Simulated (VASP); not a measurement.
LiF, 2 atoms in the cell. The typed cell holds 2 atoms: a = 2.847 Å, b = 2.847 Å, c = 2.847 Å, α = 60.00°, β = 60.00°, γ = 60.00°. 

| Quantity | Value |
| --- | --- |
| Program | VASP 6.6.1 |
| Task | single point |
| Functional | PBE |
| Potentials or basis | VASP PAW PBE potentials, release 64 (Li_sv, F) |
| Cutoff | 750 eV |
| k mesh | 3 × 3 × 3 |
| Occupations | gaussian, width 0.01 eV |
| Spin | no spin polarisation |
| Dipole correction | no |
| Further INCAR settings | ALGO = Normal; EDIFF = 1e-06; NBANDS = 12 |

Potentials or basis: VASP PAW PBE potentials, release 64 (Li_sv, F).

Command:

```sh
$ cat potpaw_PBE.64/Li_sv/POTCAR potpaw_PBE.64/F/POTCAR > POTCAR
$ mpirun -np 1 vasp_std > vasp.out
```

Hardware: 1 thread of AMD EPYC 7R13 Processor (Zen 3), on a shared host.

**Question.** How long does it take, and how much memory?

**Answer.** It took 5.1 s on 1 thread of AMD EPYC 7R13 Processor (Zen 3), with other jobs on the host, peak memory 0.11 GiB. Counts: scf iterations 11, k points 14.
